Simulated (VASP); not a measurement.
# SnSe2 (P-3m1) in VASP: single point with PBE+D3(BJ)

Aim: the single point of SnSe2 with PBE+D3(BJ).

All numbers are computed with VASP 6.6.1; they aren't measurements. Logs are shortened: lines on timing, memory, paths and dates and some standing lists are left out, and cuts for length are marked.

**1. The cell of the first run**

The structure is trigonal, space group P-3m1 (No. 164). Conventional cell: a = 3.842 Å, b = 3.842 Å, c = 6.011 Å, α = 90.00°, β = 90.00°, γ = 120.00°. Within 3.6 Å of Sn (site symmetry -3m) lie 6 Se at 2.73 Å. Within 3.6 Å of Se (site symmetry 3m) lie 3 Sn at 2.73 Å and 3 Se at 3.59 Å.

**2. Single point, PBE+D3(BJ)**

File INCAR:

```
ALGO = Normal
EDIFF = 1E-6
ENCUT = 500
GGA = PE
GGA_COMPAT = F
ISIF = 2
ISMEAR = -1
IVDW = 12
LASPH = T
LCHARG = T
LELF = T
LREAL = F
LVHAR = T
LWAVE = F
NBANDS = 20
NELM = 120
PREC = Accurate
SIGMA = 0.05
```

File KPOINTS:

```
k-points
0
Gamma
  6 6 4
```

File POSCAR:

```
SnSe2
1.0
    3.8420045492      0.0000000000      0.0000000000
   -1.9210022746      3.3272735411      0.0000000000
    0.0000000000      0.0000000000      6.0110859488
Sn Se
1 2
Direct
    0.0000000000      0.0000000000      0.0000000000
    0.3333333333      0.6666666667      0.2647283584
    0.6666666667      0.3333333333      0.7352716416
```

Potentials or basis: VASP PAW PBE potentials, release 64 (Sn_d, Se).

Command:

```
> cat potpaw_PBE.64/Sn_d/POTCAR potpaw_PBE.64/Se/POTCAR > POTCAR
> mpirun -np 1 vasp_std > vasp.out
```

OUTCAR:

```text
EDIFF = 1E-6
   ENCUT = 500
   GGA = PE
   ISIF = 2
   ISMEAR = -1
   IVDW = 12
   LASPH = T
   LREAL = F
   NELM = 120
   PREC = Accurate
 IVDW          = 12

 ion  position               nearest neighbor table
   1  0.000  0.000  0.000-   2 2.73   3 2.73   3 2.73   2 2.73   3 2.73   2 2.73
   2  0.333  0.667  0.265-   1 2.73   1 2.73   1 2.73
   3  0.667  0.333  0.735-   1 2.73   1 2.73   1 2.73

  LATTYP: Found a hexagonal cell.
 ALAT       =     3.8420045492
 C/A-ratio  =     1.5645702320

  Lattice vectors:

 A1 = (   3.8420045492,   0.0000000000,   0.0000000000)
 A2 = (  -1.9210022746,   3.3272735411,   0.0000000000)
 A3 = (   0.0000000000,   0.0000000000,   6.0110859488)

Analysis of symmetry for initial positions (statically):
=====================================================================
 Subroutine PRICEL returns:
 Original cell was already a primitive cell.

 Routine SETGRP: Setting up the symmetry group for a
 hexagonal supercell.

 Subroutine GETGRP returns: Found 12 space group operations
 (whereof 12 operations were pure point group operations)
 out of a pool of 24 trial point group operations.

The static configuration has the point symmetry D_3d.

Analysis of symmetry for dynamics (positions and initial velocities):
=====================================================================
 Subroutine PRICEL returns:
 Original cell was already a primitive cell.

 Routine SETGRP: Setting up the symmetry group for a
 hexagonal supercell.

 Subroutine GETGRP returns: Found 12 space group operations
 (whereof 12 operations were pure point group operations)
 out of a pool of 24 trial point group operations.

The dynamic configuration has the point symmetry D_3d.

 Subroutine INISYM returns: Found 12 space group operations
 (whereof 12 operations are pure point group operations),
 and found     1 'primitive' translations

----------------------------------------------------------------------------------------

                                     Primitive cell

  volume of cell :      76.8421

  direct lattice vectors                    reciprocal lattice vectors
     3.842004549  0.000000000  0.000000000     0.260280795  0.150273187  0.000000000
    -1.921002275  3.327273541  0.000000000     0.000000000  0.300546375  0.000000000
     0.000000000  0.000000000  6.011085949     0.000000000  0.000000000  0.166359292

  length of vectors
     3.842004549  3.842004549  6.011085949     0.300546375  0.300546375  0.166359292

  position of ions in fractional coordinates (direct lattice)
     0.000000000  0.000000000  0.000000000
     0.333333333  0.666666667  0.264728358
     0.666666667  0.333333333  0.735271642

  ion indices of the primitive-cell ions
   primitive index   ion index
                 1           1
                 2           2
                 3           3

----------------------------------------------------------------------------------------

 KPOINTS: k-points

Automatic generation of k-mesh.
 Grid dimensions read from file:
 generate k-points for:    6    6    4

 Generating k-lattice:

  Cartesian coordinates                     Fractional coordinates (reciprocal lattice)
     0.043380133  0.025045531  0.000000000     0.166666667  0.000000000  0.000000000
     0.000000000  0.050091062  0.000000000     0.000000000  0.166666667  0.000000000
     0.000000000  0.000000000  0.041589823     0.000000000  0.000000000  0.250000000

  Length of vectors
     0.050091062  0.050091062  0.041589823

  Shift w.r.t. Gamma in fractional coordinates (k-lattice)
     0.000000000  0.000000000  0.000000000

 Subroutine IBZKPT returns following result:
 ===========================================

 Found     24 irreducible k-points:

 Following reciprocal coordinates:
            Coordinates               Weight
  0.000000  0.000000  0.000000      1.000000
  0.166667 -0.000000  0.000000      6.000000
  0.333333 -0.000000  0.000000      6.000000
  0.500000 -0.000000  0.000000      3.000000
  0.166667  0.166667  0.000000      6.000000
  0.333333  0.166667  0.000000     12.000000
[... 16 lines left out ...]
  0.333333  0.166667  0.500000     12.000000
  0.333333  0.333333  0.500000      2.000000
   k-points           NKPTS =     24   k-points in BZ     NKDIM =     24   number of bands    NBANDS=     20
   number of dos      NEDOS =    301   number of ions     NIONS =      3
   total plane-waves  NPLWV =  37632
   dimension x,y,z NGX =    28 NGY =   28 NGZ =   48
   dimension x,y,z NGXF=    56 NGYF=   56 NGZF=   96
   ions per type =               1   2
   NGX,Y,Z   is equivalent  to a cutoff of  12.12, 12.12, 13.28 a.u.
   NGXF,Y,Z  is equivalent  to a cutoff of  24.23, 24.23, 26.55 a.u.
 SYSTEM =  unknown system
   PREC   = accura    normal or accurate (medium, high low for compatibility)
   ISTART =      0    job   : 0-new  1-cont  2-samecut
   ICHARG =      2    charge: 1-file 2-atom 10-const
   ISPIN  =      1    spin polarized calculation?
   LNONCOLLINEAR =      F non collinear calculations
   LSORBIT =      F    spin-orbit coupling
   LASPH  =      T    aspherical Exc in radial PAW
   ENCUT  =  500.0 eV  36.75 Ry    6.06 a.u.   7.00  7.00 10.96*2*pi/ulx,y,z
   NELM   =    120;   NELMIN=  2; NELMDL= -5     # of ELM steps
   EDIFF  = 0.1E-05   stopping-criterion for ELM
   LREAL  =      F    real-space projection
   EDIFFG = 0.1E-04   stopping-criterion for IOM
   NSW    =      0    number of steps for IOM
   IBRION =     -1    ionic relax: 0-MD 1-quasi-New 2-CG
   NFREE  =      0    steps in history (QN), initial steepest desc. (CG)
   ISIF   =      2    stress and relaxation
   ISYM   =      2    0-nonsym 1-usesym 2-fastsym
   POTIM  = 0.5000    time-step for ionic-motion
   TEBEG  =    0.0;   TEEND  =   0.0 temperature during run
   PSTRESS=    0.0 pullay stress
   NELECT =      26.0000    total number of electrons
   NUPDOWN=      -1.0000    fix difference up-down
   EMIN   =  10.00;   EMAX   =-10.00  energy-range for DOS
   EFERMI =   0.00;   METHOD = LEGACY
   ISMEAR =    -1;   SIGMA  =   0.05  broadening in eV -4-tet -1-fermi 0-gaus
   EFERMI_NEDOS =   21; number of points for ismear=-14 and -15
   IALGO  =     38    algorithm
   IMIX   =      4    mixing-type and parameters
     AMIX     =   0.40;   BMIX     =  1.00
     AMIX_MAG =   1.60;   BMIX_MAG =  1.00
  volume/ion in A,a.u.               =      25.61       172.85
  Fermi-wavevector in a.u.,A,eV,Ry     =   1.140774  2.155750 17.706141  1.301365
  Thomas-Fermi vector in A             =   2.277475
   LORBIT       =      0    0 simple, 1 ext, 2 COOP (PROOUT), +10 PAW based schemes
   GGA     = PE    functional components
   LHFCALC =     F    Hartree Fock is set to
   AEXX    =    0.0000 exact exchange contribution
   IVDW    =    12    specifies the selected vdW correction
   LEPSILON=     F    determine dielectric tensor
   LRPA    =     F    only Hartree local field effects (RPA)
 non-spin polarized calculation
  energy-cutoff  :      500.00
  volume of cell :       76.84
 maximum number of plane-waves:      1963
   NGX = 13   NGY = 13   NGZ = 21

 number of electron      26.0000015 magnetization

 Free energy of the ion-electron system (eV)
  ---------------------------------------------------
  ext. energy  EPLUGINS =         0.00000000
  ---------------------------------------------------
  free energy    TOTEN  =       -11.79692108 eV

  energy without entropy =      -11.79677481  energy(sigma->0) =      -11.79684794

 E-fermi :   4.6493     XC(G=0):  -9.5533

 val. band max:        4.3325883353   @ k =   0.1667  -0.0000   0.0000
 cond. band min:       4.9651822159   @ k =   0.5000  -0.0000   0.2500
 fundamental gap:      0.6325938806
 Fermi energy:         4.6492508466

 k-point     1 :       0.0000    0.0000    0.0000
  band No.  band energies     occupation
      1     -16.9929      2.00000
      2     -16.9929      2.00000
      3     -16.9603      2.00000
      4     -16.9486      2.00000
      5     -16.9486      2.00000
      6      -9.5229      2.00000
[... 12 lines left out ...]
     19      13.2807      0.00000
     20      13.2807      0.00000

 k-point     2 :       0.1667   -0.0000    0.0000
  band No.  band energies     occupation
      1     -17.0033      2.00000
      2     -16.9844      2.00000
      3     -16.9563      2.00000
      4     -16.9515      2.00000
      5     -16.9472      2.00000
      6      -9.2628      2.00000
[... 12 lines left out ...]
     19      12.3461      0.00000
     20      13.4405      0.00000

 k-point     3 :       0.3333   -0.0000    0.0000
  band No.  band energies     occupation
      1     -17.0276      2.00000
      2     -16.9745      2.00000
      3     -16.9655      2.00000
      4     -16.9373      2.00000
      5     -16.9364      2.00000
      6      -8.5731      2.00000
[... 12 lines left out ...]
     19      13.2268      0.00000
     20      14.4580      0.00000

 k-point     4 :       0.5000   -0.0000    0.0000
  band No.  band energies     occupation
      1     -17.0405      2.00000
      2     -16.9731      2.00000
      3     -16.9699      2.00000
      4     -16.9288      2.00000
      5     -16.9283      2.00000
      6      -7.9821      2.00000
[... 12 lines left out ...]
     19      14.4419      0.00000
     20      15.4187      0.00000

 k-point     5 :       0.1667    0.1667    0.0000
  band No.  band energies     occupation
      1     -17.0155      2.00000
      2     -16.9817      2.00000
      3     -16.9588      2.00000
      4     -16.9498      2.00000
      5     -16.9361      2.00000
      6      -8.7822      2.00000
[... 12 lines left out ...]
     19      11.1262      0.00000
     20      14.5456      0.00000
[... 353 lines left out ...]
      6      -7.8267      2.00000
[... 12 lines left out ...]
     19      13.6423      0.00000
     20      15.2620      0.00000

 k-point    22 :       0.1667    0.1667    0.5000
  band No.  band energies     occupation
      1     -17.0157      2.00000
      2     -16.9818      2.00000
      3     -16.9588      2.00000
      4     -16.9498      2.00000
      5     -16.9360      2.00000
      6      -8.5237      2.00000
[... 12 lines left out ...]
     19      12.2115      0.00000
     20      13.4508      0.00000

 k-point    23 :       0.3333    0.1667    0.5000
  band No.  band energies     occupation
      1     -17.0278      2.00000
      2     -16.9837      2.00000
      3     -16.9623      2.00000
      4     -16.9392      2.00000
      5     -16.9283      2.00000
      6      -7.8787      2.00000
[... 12 lines left out ...]
     19      12.5614      0.00000
     20      14.0580      0.00000

 k-point    24 :       0.3333    0.3333    0.5000
  band No.  band energies     occupation
      1     -17.0074      2.00000
      2     -17.0074      2.00000
      3     -16.9476      2.00000
      4     -16.9476      2.00000
      5     -16.9315      2.00000
      6      -7.5337      2.00000
[... 12 lines left out ...]
     19      13.4202      0.00000
     20      13.4255      0.00000

------------------------ aborting loop because EDIFF is reached ----------------------------------------

 Edisp (eV)   -1.09008

 E8    (eV) :    -0.4771

  FORCE on cell =-STRESS in cart. coord.  units (eV):
  Direction    XX          YY          ZZ          XY          YZ          ZX
  --------------------------------------------------------------------------------------
  -------------------------------------------------------------------------------------
  Total       0.04876     0.04876     0.03583    -0.00000     0.00000    -0.00000
  in kB       1.01655     1.01655     0.74711    -0.00000     0.00000    -0.00000
  external pressure =        0.93 kB  Pullay stress =        0.00 kB

 VOLUME and BASIS-vectors are now :
 -----------------------------------------------------------------------------
  energy-cutoff  :      500.00
  volume of cell :       76.84
      direct lattice vectors                 reciprocal lattice vectors
     3.842004549  0.000000000  0.000000000     0.260280795  0.150273187  0.000000000
    -1.921002275  3.327273541  0.000000000     0.000000000  0.300546375  0.000000000
     0.000000000  0.000000000  6.011085949     0.000000000  0.000000000  0.166359292

 POSITION                                       TOTAL-FORCE (eV/Angst)
 -----------------------------------------------------------------------------------
      0.00000      0.00000      0.00000        -0.000000      0.000000      0.000000
     -0.00000      2.21818      1.59130        -0.000000      0.000000      0.018212
      1.92100      1.10909      4.41978         0.000000     -0.000000     -0.018212
 -----------------------------------------------------------------------------------
    total drift:                               -0.000000     -0.000000      0.000000

  FREE ENERGIE OF THE ION-ELECTRON SYSTEM (eV)
  ---------------------------------------------------
  free  energy   TOTEN  =       -12.8870057887 eV

  energy  without entropy=      -12.8868595229  energy(sigma->0) =      -12.88693266
```

Run time: 25 s. Hardware: 1 thread of Intel Xeon 8481C, shared host; peak memory 0.21 GiB.

Results:

```
Free energy                : -12.8870 eV
Pressure                   : 0.1 GPa
Largest force              : 0.018 eV/Å
Band gap on the k mesh     : 0.63 eV (least direct gap 0.80 eV)
Dispersion energy per atom : -0.363 eV
```

Forces in eV/Å, atoms in the order of the input:
```
Sn   0.000  0.000  0.000
Se   0.000  0.000  0.018
Se   0.000  0.000 -0.018
```

Levels at points of the mesh, in eV from the valence-band top:
```
           k point  band 9  band 10  band 11  band 12  band 13  band 14  band 15  band 16  band 17  band 18
(0.00, 0.00, 0.00)   -0.65    -0.65    -0.48    -0.48    -0.03     0.77     2.98     4.55     4.55     8.16
(0.50, 0.00, 0.00)   -4.28    -3.15    -2.59    -1.58    -0.30     1.18     3.58     4.98     5.10     6.92
(0.00, 0.00, 0.50)   -2.35    -0.81    -0.81    -0.22    -0.22     2.45     2.84     4.17     4.17     7.46
(0.50, 0.00, 0.50)   -4.93    -2.31    -1.97    -1.02    -0.91     0.69     3.99     4.60     5.81     6.04
```

Caveat: semilocal functionals underestimate gaps, and a narrow one can read as zero; spin-orbit coupling is left out, which moves the levels of the heavy elements.
